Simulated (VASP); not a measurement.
AgSbSeS, 4 atoms in the cell. It takes space group P4/mmm (No. 123, tetragonal). Conventional cell: a = 3.788 Å, b = 3.788 Å, c = 5.541 Å, α = 90.00°, β = 90.00°, γ = 90.00°. Ag (site symmetry 4/mmm) has 4 Se at 2.68 Å and 2 S at 2.77 Å within 3.5 Å. Sb (site symmetry 4/mmm) has 4 S at 2.68 Å and 2 Se at 2.77 Å within 3.5 Å. Within 3.5 Å of Se (site symmetry 4/mmm) lie 4 Ag at 2.68 Å and 2 Sb at 2.77 Å. S (site symmetry 4/mmm) has 4 Sb at 2.68 Å and 2 Ag at 2.77 Å within 3.5 Å. 

```yaml
Program: VASP 6.6.1
Task: single point
Functional: r2SCAN
Potentials_or_basis: VASP PAW PBE potentials, release 64 (Ag, Sb, Se, S)
Cutoff: 520 eV
k_mesh: 6 × 6 × 4
Occupations: fermi-dirac, width 0.1 eV
Spin: no spin polarisation
Dipole_correction: no
Further_INCAR_settings: ALGO = Normal; EDIFF = 1e-07; NBANDS = 22
```

Potentials or basis: VASP PAW PBE potentials, release 64 (Ag, Sb, Se, S).

Command:

```bash
$ cat potpaw_PBE.64/Ag/POTCAR potpaw_PBE.64/Sb/POTCAR potpaw_PBE.64/Se/POTCAR potpaw_PBE.64/S/POTCAR > POTCAR
$ cp INCAR.step1 INCAR
$ mpirun -np 1 vasp_std > vasp.out
$ cp INCAR.step2 INCAR
$ mpirun -np 1 vasp_std > vasp.out
```

Hardware: 1 thread of Intel(R) Xeon(R) Platinum 8488C (Sapphire Rapids), with other jobs on the host.

Q: Estimate the wall time of this run.

A: Run time: 110 s on 1 thread of Intel(R) Xeon(R) Platinum 8488C (Sapphire Rapids), with other jobs on the host, peak memory 0.23 GiB. Counts: k points 30.
